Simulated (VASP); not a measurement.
Set up this calculation in VASP 6.6.1, as the native input.

```
Task                   : single point
Functional             : PBE
Potentials or basis    : VASP PAW PBE potentials, release 64 (Sm, Ag, Te)
Cutoff                 : 690 eV
k mesh                 : 12 × 12 × 8
Occupations            : gaussian, width 0.1 eV
Spin                   : no spin polarisation
Dipole correction      : no
Second try             : not_converged
Further INCAR settings : ALGO = All; EDIFF = 1e-06; NBANDS = 28
```

The structure of SmAgTe2 lies in POSCAR:

```
SmAgTe2
1.0
    5.4610090407      0.0000000000      0.0000000000
   -2.7305045203      4.7293725595      0.0000000000
    0.0000000000      0.0000000000      6.0093662483
Sm Ag Te
1 1 2
Direct
    0.0000000000      0.0000000000      0.3880769434
    0.0000000000      0.0000000000      0.8855797454
    0.3333333333      0.6666666667      0.5212393157
    0.6666666667      0.3333333333      0.5212393157
```

The cell was generated, and may not be a known phase.

The input as run:

INCAR

```
SYSTEM = SmAgTe2
PREC = Accurate ; ENCUT = 690
EDIFF = 1E-6 ; ISMEAR = 0
SIGMA = 0.1 ; LREAL = .False.
LASPH = .True. ; NELM = 300
ALGO = All ; ISIF = 2
LWAVE = .False. ; LCHARG = .False.
GGA = PE ; NBANDS = 28
GGA_COMPAT = .False. ; LMAXMIX = 6
ISEARCH = 1 ; KPAR = 4
```

KPOINTS

```
Automatic mesh
0
Gamma
  12 12 8
  0 0 0
```

Potentials or basis: VASP PAW PBE potentials, release 64 (Sm, Ag, Te).

The run is started by

```console
$ cat potpaw_PBE.64/Sm/POTCAR potpaw_PBE.64/Ag/POTCAR potpaw_PBE.64/Te/POTCAR > POTCAR
$ mpirun -np 4 vasp_std > vasp.out
```

It gave:

* Pressure: -0.1 GPa
* Largest force: 0.137 eV/Å
* Band gap on the k mesh: zero (an odd number of electrons rules out a gap without spin polarisation)

Caveat: spin-orbit coupling is left out, which moves the levels of the heavy elements; an odd number of electrons without spin polarisation forces a metal; a magnetic or distorted state may lie lower; semilocal functionals describe open f shells poorly, which spoils levels, moments and volumes.

Run time: 15 min on 4 MPI ranks on Intel(R) Xeon(R) Platinum 8375C CPU @ 2.90GHz (Ice Lake), with other jobs on the host, peak memory 1.4 GiB a rank.
